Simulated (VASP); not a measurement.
# InP (Fm-3m) in VASP: notebook, part 2 of 2

VASP 6.6.1.

### Step 3. Elastic constants, LDA

This run uses another cell than the first one, of 17.23 Å³/atom.

Input file INCAR:

```
SYSTEM = InP
PREC = Accurate
ENCUT = 600
EDIFF = 1E-8
ISMEAR = -1
SIGMA = 0.15
LREAL = .FALSE.
LASPH = .TRUE.
NELM = 100
ALGO = Normal
ISIF = 3
LWAVE = .FALSE.
LCHARG = .FALSE.
GGA = CA
IBRION = 6
NFREE = 2
POTIM = 0.015
NSW = 1
```

Input file KPOINTS:

```
regular mesh
0
G
  14 14 14
  0 0 0
```

Input file POSCAR:

```
InP
1.0
    0.0000000000      2.5826107392      2.5826107392
    2.5826107392      0.0000000000      2.5826107392
    2.5826107392      2.5826107392      0.0000000000
In P
1 1
Direct
    0.0000000000      0.0000000000      0.0000000000
    0.5000000000      0.5000000000      0.5000000000
```

Potentials or basis: VASP PAW LDA potentials, release 64 (In_d, P).

On the command line:

```
cat potpaw_LDA.64/In_d/POTCAR potpaw_LDA.64/P/POTCAR > POTCAR
mpirun -np 1 vasp_std > vasp.out
```

OUTCAR:

```text
SYSTEM = InP
   PREC = Accurate
   ENCUT = 600
   EDIFF = 1E-8
   ISMEAR = -1
   LREAL = .FALSE.
   LASPH = .TRUE.
   NELM = 100
   ISIF = 3
   GGA = CA
   IBRION = 6
   NFREE = 2
   POTIM = 0.015
   NSW = 1

 ion  position               nearest neighbor table
   1  0.000  0.000  0.000-   2 2.58   2 2.58   2 2.58   2 2.58   2 2.58   2 2.58
   2  0.500  0.500  0.500-   1 2.58   1 2.58   1 2.58   1 2.58   1 2.58   1 2.58

  LATTYP: Found a face centered cubic cell.
 ALAT       =     5.1652214784

  Lattice vectors:

 A1 = (   0.0000000000,   2.5826107392,   2.5826107392)
 A2 = (   2.5826107392,   0.0000000000,   2.5826107392)
 A3 = (   2.5826107392,   2.5826107392,   0.0000000000)

Analysis of symmetry for initial positions (statically):
=====================================================================
 Subroutine PRICEL returns:
 Original cell was already a primitive cell.

 Routine SETGRP: Setting up the symmetry group for a
 face centered cubic supercell.

 Subroutine GETGRP returns: Found 48 space group operations
 (whereof 48 operations were pure point group operations)
 out of a pool of 48 trial point group operations.

The static configuration has the point symmetry O_h .

Analysis of symmetry for dynamics (positions and initial velocities):
=====================================================================
 Subroutine PRICEL returns:
 Original cell was already a primitive cell.

 Routine SETGRP: Setting up the symmetry group for a
 face centered cubic supercell.

 Subroutine GETGRP returns: Found 48 space group operations
 (whereof 48 operations were pure point group operations)
 out of a pool of 48 trial point group operations.

The dynamic configuration has the point symmetry O_h .

 Subroutine INISYM returns: Found 48 space group operations
 (whereof 48 operations are pure point group operations),
 and found     1 'primitive' translations

----------------------------------------------------------------------------------------

                                     Primitive cell

  volume of cell :      34.4514

  direct lattice vectors                    reciprocal lattice vectors
     0.000000000  2.582610739  2.582610739    -0.193602540  0.193602540  0.193602540
     2.582610739  0.000000000  2.582610739     0.193602540 -0.193602540  0.193602540
     2.582610739  2.582610739  0.000000000     0.193602540  0.193602540 -0.193602540

  length of vectors
     3.652363134  3.652363134  3.652363134     0.335329436  0.335329436  0.335329436

  position of ions in fractional coordinates (direct lattice)
     0.000000000  0.000000000  0.000000000
     0.500000000  0.500000000  0.500000000

  ion indices of the primitive-cell ions
   primitive index   ion index
                 1           1
                 2           2

----------------------------------------------------------------------------------------

 KPOINTS: regular mesh

Automatic generation of k-mesh.
[... 242 lines left out ...]
     13      17.1896      0.00000
[... 356 lines left out ...]
      2      -4.6475      2.00000
      3      -4.6314      2.00000
      4      -4.5336      2.00000
      5      -4.4959      2.00000
      6      -2.6933      2.00000
      7       5.7801      2.00000
      8       8.5575      1.99987
      9       9.1156      1.99456
     10      12.7442      0.00000
     11      14.8278      0.00000
     12      16.1685      0.00000
     13      16.7320      0.00000

 [... further k-points ...]

[... ionic steps 4 to 14 ...]

--------------------------------------- Ionic step       15  -------------------------------------------

 number of electron      17.9999998 magnetization

------------------------ aborting loop because EDIFF is reached ----------------------------------------
[... 67 lines left out ...]
--------------------------------------- Ionic step       17  -------------------------------------------

 number of electron      17.9999997 magnetization

 Free energy of the ion-electron system (eV)
  ---------------------------------------------------
  ext. energy  EPLUGINS =         0.00000000
  ---------------------------------------------------
  free energy    TOTEN  =        -9.08770021 eV

  energy without entropy =       -9.03042297  energy(sigma->0) =       -9.05906159

 E-fermi :   9.7644     XC(G=0): -11.6193

 val. band max:        9.7566945752   @ k =   0.3571   0.0000   0.0000
 cond. band min:       9.7791278362   @ k =   0.3571   0.0714   0.5000
 fundamental gap:      0.0224332610
 Fermi energy:         9.7643742543

 k-point     1 :       0.0000    0.0000    0.0000
  band No.  band energies     occupation
      1      -4.8360      2.00000
      2      -4.8356      2.00000
      3      -4.7971      2.00000
      4      -4.7971      2.00000
      5      -4.7969      2.00000
      6      -4.0531      2.00000
      7       9.2529      1.93603
      8       9.2532      1.93588
      9       9.2532      1.93588
     10      11.9946      0.00000
     11      16.8816      0.00000
     12      16.8816      0.00000
     13      16.8826      0.00000
[... 397 lines left out ...]
  FREE ENERGIE OF THE ION-ELECTRON SYSTEM (eV)
  ---------------------------------------------------
  free  energy   TOTEN  =        -9.0877002146 eV

  energy  without entropy=       -9.0304229678  energy(sigma->0) =       -9.05906159

 INTERNAL STRAIN TENSORS FROM STRAINED CELLS
 ============================================

 INTERNAL STRAIN TENSOR FOR ION    1 for displacements in x,y,z  (eV/Angst):
          X           Y           Z          XY          YZ          ZX
  --------------------------------------------------------------------------------
  x    -0.00000    -0.00000    -0.00000     0.00000     0.00000     0.00000
  y    -0.00000    -0.00000     0.00000     0.00000     0.00000     0.00000
  z     0.00000     0.00000    -0.00000     0.00000     0.00000     0.00000

 INTERNAL STRAIN TENSORS FROM DISPLACED ATOMS
 ============================================

 INTERNAL STRAIN TENSOR FOR ION    1 for displacements in x,y,z  (eV/Angst):
          X           Y           Z          XY          YZ          ZX
  --------------------------------------------------------------------------------
  x     0.00000     0.00000     0.00000     0.00000     0.00000     0.00000
  y     0.00000     0.00000     0.00000     0.00000     0.00000     0.00000
  z     0.00000     0.00000     0.00000     0.00000     0.00000     0.00000

 INTERNAL STRAIN TENSOR FOR ION    2 for displacements in x,y,z  (eV/Angst):
          X           Y           Z          XY          YZ          ZX
  --------------------------------------------------------------------------------
  x     0.00000     0.00000     0.00000     0.00000     0.00000     0.00000
  y     0.00000     0.00000     0.00000     0.00000     0.00000     0.00000
  z     0.00000     0.00000     0.00000     0.00000     0.00000     0.00000

 Eigenvectors and eigenvalues of the dynamical matrix
 ----------------------------------------------------

   1 f  =    7.782654 THz    48.899858 2PiTHz  259.601397 cm-1    32.186457 meV
             X         Y         Z           dx          dy          dz
      0.000000  0.000000  0.000000    -0.460833    0.000000   -0.000000
      2.582611  2.582611  2.582611     0.887487    0.000000   -0.000000
[... 21 lines left out ...]
   6 f/i=    0.000796 THz     0.005001 2PiTHz    0.026552 cm-1     0.003292 meV
             X         Y         Z           dx          dy          dz
      0.000000  0.000000  0.000000     0.430252   -0.759286    0.161247
      2.582611  2.582611  2.582611     0.223411   -0.394264    0.083728

--------------------------------------------------------------------------------------------------------

 ELASTIC MODULI CONTR FROM IONIC RELAXATION (kBar)
 Direction    XX          YY          ZZ          XY          YZ          ZX
 --------------------------------------------------------------------------------
 XX           0.0000      0.0000      0.0000      0.0000      0.0000      0.0000
 YY           0.0000      0.0000      0.0000      0.0000      0.0000      0.0000
 ZZ           0.0000      0.0000      0.0000      0.0000      0.0000      0.0000
 XY           0.0000      0.0000      0.0000      0.0000      0.0000      0.0000
 YZ           0.0000      0.0000      0.0000      0.0000      0.0000      0.0000
 ZX           0.0000      0.0000      0.0000      0.0000      0.0000      0.0000
 --------------------------------------------------------------------------------

 TOTAL ELASTIC MODULI (kBar)
 Direction    XX          YY          ZZ          XY          YZ          ZX
 --------------------------------------------------------------------------------
 XX        3156.6699    671.4725    671.4725     -0.0000     -0.0000      0.0000
 YY         671.4725   3156.6699    671.4725     -0.0000      0.0000     -0.0000
 ZZ         671.4725    671.4725   3156.6699     -0.0000     -0.0000     -0.0000
 XY          -0.0000     -0.0000     -0.0000    353.6156     -0.0000      0.0000
 YZ          -0.0000      0.0000     -0.0000     -0.0000    353.6156     -0.0000
 ZX           0.0000     -0.0000     -0.0000      0.0000     -0.0000    353.6156
 --------------------------------------------------------------------------------
```

OSZICAR:

```text
N       E                     dE             d eps       ncg     rms          rms(c)
DAV:   1     0.116314128086E+03    0.11631E+03   -0.97448E+03  2742   0.196E+03
[... 201 lines left out ...]
DAV:   2    -0.908785132679E+01   -0.16168E-02   -0.19577E-02  9018   0.112E+00    0.598E-02
DAV:   3    -0.908771382427E+01    0.13750E-03   -0.37397E-04  7155   0.145E-01    0.274E-02
DAV:   4    -0.908770122219E+01    0.12602E-04   -0.10268E-04  8374   0.663E-02    0.143E-02
DAV:   5    -0.908770028604E+01    0.93615E-06   -0.11137E-05  7199   0.242E-02    0.970E-03
DAV:   6    -0.908770027627E+01    0.97671E-08   -0.78669E-07  7539   0.709E-03    0.412E-03
DAV:   7    -0.908770021067E+01    0.65608E-07   -0.16278E-07  7947   0.310E-03    0.111E-03
DAV:   8    -0.908770021460E+01   -0.39315E-08   -0.41647E-08  7820   0.145E-03
  17 F= -.90877002E+01 E0= -.90590616E+01  d E =-.572772E-01
```

stdout:

```text
POSCAR found type information on POSCAR InP
 POSCAR found :  2 types and       2 ions
 scaLAPACK will be used
 LDA part: xc-table for (Slater(with rela. corr.)+CA(PZ))
 , standard interpolation
 POSCAR, INCAR and KPOINTS ok, starting setup
 FFT: planning ... GRIDC
 FFT: planning ... GRID_SOFT
 FFT: planning ... GRID
 WAVECAR not read
 entering main loop
 Found     2 degrees of freedom:
 Adding 6 more for cell shape distortion
 Finite differences POTIM= 0.01500 DOF=   8
 bond charge predicted
 Finite differences progress:
 bond charge predicted
 Finite differences progress:
 bond charge predicted
 Finite differences progress:
 bond charge predicted
 Finite differences progress:
 bond charge predicted
 Finite differences progress:
 bond charge predicted
 Finite differences progress:
 bond charge predicted
 Finite differences progress:
 bond charge predicted
 Finite differences progress:
 bond charge predicted
 Finite differences progress:
 bond charge predicted
 Finite differences progress:
 bond charge predicted
 Finite differences progress:
 bond charge predicted
 Finite differences progress:
 bond charge predicted
 Finite differences progress:
 bond charge predicted
 Finite differences progress:
 bond charge predicted
 Finite differences progress:
 bond charge predicted
 Finite differences progress:
```

Wall time 24 min (1 thread of Intel Xeon 6975P-C (Granite Rapids), shared host); peak memory 0.74 GiB.

Results:

- Elastic constants C11, C12, C44: 334, 85, 35 GPa
- Voigt bulk modulus: 168 GPa
- Highest phonon frequency at Γ, LO-TO splitting left out: 260 cm⁻¹

Phonon frequencies in cm⁻¹ (negative: imaginary):
```tsv
q point	frequencies
(0.000, 0.000, 0.000)	0 0 0 260 260 260
```

Elastic tensor in Voigt notation (GPa, in the Cartesian axes of the cell as first typed):
```
334  85  85   0   0   0
 85 334  85   0   0   0
 85  85 334   0   0   0
  0   0   0  35   0   0
  0   0   0   0  35   0
  0   0   0   0   0  35
```

Clamped-ion elastic tensor (GPa):
```
334  85  85   0   0   0
 85 334  85   0   0   0
 85  85 334   0   0   0
  0   0   0  35   0   0
  0   0   0   0  35   0
  0   0   0   0   0  35
```

Note on the elastic constants: the cell is under a pressure of 18.2 GPa, the mean of the first three numbers on the first "in kB" line of OUTCAR. By the convention of its IBRION = 6 tables, VASP leaves the pressure out of the nine constants of the upper-left block (C11, C12, …, C33). The slopes of stress against strain, which give the moduli and decide stability, include it. So 18.2 GPa was added to those nine, and the others, such as C44, are unchanged. That makes C11 334 GPa in place of 316, and the Voigt bulk modulus 168 GPa in place of 150. The table in the OUTCAR excerpt is as VASP printed it.

Caveat: the cell is under stress, which shifts elastic constants; spin-orbit coupling is left out, which moves the levels of the heavy elements.
